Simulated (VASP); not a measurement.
# BaO in VASP: a series of runs

BaO is run at these levels: LDA; tasks: electric field gradients.

All numbers are computed with VASP 6.6.1; they aren't measurements. Logs are shortened: lines on timing, memory, paths and dates and some standing lists are left out, and cuts for length are marked.

## Step 1: The cell of the first run

The structure is cubic, space group Fm-3m (No. 225). Conventional cell: a = 5.426 Å, b = 5.426 Å, c = 5.426 Å, α = 90.00°, β = 90.00°, γ = 90.00°. Within 3.6 Å of Ba (site symmetry m-3m) lie 6 O at 2.71 Å. O (site symmetry m-3m) has 6 Ba at 2.71 Å within 3.6 Å.

## Step 2: Electric field gradients, LDA (19.97 Å³/atom)

Contents of INCAR:

```
ALGO = Normal ; EDIFF = 1E-8
ENCUT = 1000 ; GGA_COMPAT = False
ISIF = 2 ; ISMEAR = -1
LASPH = True ; LCHARG = False
LEFG = True ; LREAL = False
LWAVE = False ; NBANDS = 15
NELM = 120 ; PREC = Accurate
SIGMA = 0.02
```

Contents of KPOINTS:

```
k-points
0
Gamma
  8 8 8
```

Contents of POSCAR:

```
BaO
1.0
    0.0000000000      2.7128332818      2.7128332818
    2.7128332818      0.0000000000      2.7128332818
    2.7128332818      2.7128332818      0.0000000000
Ba O
1 1
Direct
    0.0000000000      0.0000000000      0.0000000000
    0.5000000000      0.5000000000      0.5000000000
```

Potentials or basis: VASP PAW LDA potentials, release 64 (Ba_sv, O_h).

On the command line:

```sh
$ cat potpaw_LDA.64/Ba_sv/POTCAR potpaw_LDA.64/O_h/POTCAR > POTCAR
$ mpirun -np 1 vasp_std > vasp.out
```

OUTCAR:

```text
EDIFF = 1E-8
   ENCUT = 1000
   ISIF = 2
   ISMEAR = -1
   LASPH = True
   LREAL = False
   NELM = 120
   PREC = Accurate

 ion  position               nearest neighbor table
   1  0.000  0.000  0.000-   2 2.71   2 2.71   2 2.71   2 2.71   2 2.71   2 2.71
   2  0.500  0.500  0.500-   1 2.71   1 2.71   1 2.71   1 2.71   1 2.71   1 2.71

  LATTYP: Found a face centered cubic cell.
 ALAT       =     5.4256665636

  Lattice vectors:

 A1 = (   0.0000000000,   2.7128332818,   2.7128332818)
 A2 = (   2.7128332818,   0.0000000000,   2.7128332818)
 A3 = (   2.7128332818,   2.7128332818,   0.0000000000)

Analysis of symmetry for initial positions (statically):
=====================================================================
 Subroutine PRICEL returns:
 Original cell was already a primitive cell.

 Routine SETGRP: Setting up the symmetry group for a
 face centered cubic supercell.

 Subroutine GETGRP returns: Found 48 space group operations
 (whereof 48 operations were pure point group operations)
 out of a pool of 48 trial point group operations.

The static configuration has the point symmetry O_h .

Analysis of symmetry for dynamics (positions and initial velocities):
=====================================================================
 Subroutine PRICEL returns:
 Original cell was already a primitive cell.

 Routine SETGRP: Setting up the symmetry group for a
 face centered cubic supercell.

 Subroutine GETGRP returns: Found 48 space group operations
 (whereof 48 operations were pure point group operations)
 out of a pool of 48 trial point group operations.

The dynamic configuration has the point symmetry O_h .

 Subroutine INISYM returns: Found 48 space group operations
 (whereof 48 operations are pure point group operations),
 and found     1 'primitive' translations

----------------------------------------------------------------------------------------

                                     Primitive cell

  volume of cell :      39.9300

  direct lattice vectors                    reciprocal lattice vectors
     0.000000000  2.712833282  2.712833282    -0.184309151  0.184309151  0.184309151
     2.712833282  0.000000000  2.712833282     0.184309151 -0.184309151  0.184309151
     2.712833282  2.712833282  0.000000000     0.184309151  0.184309151 -0.184309151

  length of vectors
[... 133 lines left out ...]
 fundamental gap:      1.5789400343
 Fermi energy:         2.6109850161

 k-point     1 :       0.0000    0.0000    0.0000
  band No.  band energies     occupation
      1     -23.5961      2.00000
      2     -12.6928      2.00000
      3      -7.9713      2.00000
      4      -7.9713      2.00000
      5      -7.9713      2.00000
      6       1.6579      2.00000
      7       1.6579      2.00000
      8       1.6579      2.00000
      9       5.7804      0.00000
     10       6.7384      0.00000
     11       6.7384      0.00000
     12       6.7384      0.00000
     13       9.2155      0.00000
     14       9.2155      0.00000
[... 401 lines left out ...]
      2     -13.4558      2.00000
      3      -8.7538      2.00000
      4      -8.7247      2.00000
      5      -8.0759      2.00000
      6       0.3412      2.00000
      7       1.0791      2.00000
      8       1.1356      2.00000
      9       6.9498      0.00000
     10       7.5837      0.00000
     11      10.2418      0.00000
     12      10.3680      0.00000
     13      12.6920      0.00000
     14      14.2784      0.00000
     15      14.6399      0.00000

 [... further k-points ...]

------------------------ aborting loop because EDIFF is reached ----------------------------------------

  FORCE on cell =-STRESS in cart. coord.  units (eV):
  Direction    XX          YY          ZZ          XY          YZ          ZX
  --------------------------------------------------------------------------------------
  -------------------------------------------------------------------------------------
  Total        0.6916970      0.6916970      0.6916970      0.0000000     -0.0000000      0.0000000
  in kB       27.7541023     27.7541023     27.7541023      0.0000000     -0.0000000      0.0000000
  external PRESSURE =      27.7541023 kB  Pullay stress =       0.0000000 kB

 VOLUME and BASIS-vectors are now :
 -----------------------------------------------------------------------------
  energy-cutoff  :     1000.00
  volume of cell :       39.93
      direct lattice vectors                 reciprocal lattice vectors
     0.000000000  2.712833282  2.712833282    -0.184309151  0.184309151  0.184309151
     2.712833282  0.000000000  2.712833282     0.184309151 -0.184309151  0.184309151
     2.712833282  2.712833282  0.000000000     0.184309151  0.184309151 -0.184309151

 POSITION                                       TOTAL-FORCE (eV/Angst)
 -----------------------------------------------------------------------------------
      0.00000      0.00000      0.00000        -0.000000      0.000000      0.000000
      2.71283      2.71283      2.71283         0.000000     -0.000000      0.000000
 -----------------------------------------------------------------------------------
    total drift:                                0.000000     -0.000000      0.000000

  FREE ENERGIE OF THE ION-ELECTRON SYSTEM (eV)
  ---------------------------------------------------
  free  energy   TOTEN  =       -13.1070831605 eV

  energy  without entropy=      -13.1070831604  energy(sigma->0) =      -13.10708316

 Electric field gradients (V/A^2)
---------------------------------------------------------------------
 ion       V_xx      V_yy      V_zz      V_xy      V_xz      V_yz
---------------------------------------------------------------------
   1       0.000     0.000    -0.000     0.000     0.000     0.000
   2      -0.000    -0.000     0.000     0.002     0.002     0.002
---------------------------------------------------------------------

 Electric field gradients after diagonalization (V/A^2)
 (convention: |V_zz| > |V_xx| > |V_yy|)
----------------------------------------------------------------------
 ion       V_xx      V_yy      V_zz     asymmetry (V_yy - V_xx)/ V_zz
----------------------------------------------------------------------
   1      -0.000    -0.000     0.000       0.000
   2      -0.002    -0.002     0.003       0.000
----------------------------------------------------------------------

           NMR quadrupolar parameters

 Cq : quadrupolar parameter    Cq=e*Q*V_zz/h
 eta: asymmetry parameters     (V_yy - V_xx)/ V_zz
 Q  : nuclear electric quadrupole moment in mb (millibarn)
----------------------------------------------------------------------
 ion       Cq(MHz)       eta       Q (mb)
----------------------------------------------------------------------
   1       0.000       0.000       1.000
   2       0.000       0.000       1.000
----------------------------------------------------------------------
```

stdout:

```text
POSCAR found type information on POSCAR BaO
 POSCAR found :  2 types and       2 ions
 scaLAPACK will be used
 LDA part: xc-table for (Slater(with rela. corr.)+CA(PZ))
 , standard interpolation
 POSCAR, INCAR and KPOINTS ok, starting setup
 FFT: planning ... GRIDC
 FFT: planning ... GRID_SOFT
 FFT: planning ... GRID
 WAVECAR not read
 entering main loop
ion   1

ion   2
```

Wall time 35 s (1 thread of AMD EPYC 7R13 (Zen 3), shared host); peak memory 0.19 GiB.

Results:

```
Free energy                             : -13.1071 eV
Pressure                                : 2.8 GPa
Band gap on the k mesh                  : 1.58 eV
Largest electric field gradient by atom : under 0.05 V/Å² on every atom
```

Levels at points of the mesh, in eV from the valence-band top:
| k point | band 5 | band 6 | band 7 | band 8 | band 9 | band 10 | band 11 | band 12 |
| --- | --- | --- | --- | --- | --- | --- | --- | --- |
| (0.00, 0.00, 0.00) | -10.17 | -0.54 | -0.54 | -0.54 | 3.58 | 4.54 | 4.54 | 4.54 |
| (0.50, 0.00, 0.00) | -10.31 | -2.35 | -1.83 | -1.83 | 4.86 | 7.29 | 7.29 | 8.27 |
| (0.50, 0.50, 0.00) | -10.90 | -0.27 | -0.27 | 0.00 | 1.58 | 6.18 | 9.18 | 9.53 |

Caveat: spin-orbit coupling is left out, which moves the levels of the heavy elements.

(Part 1 of 2 ends here.)
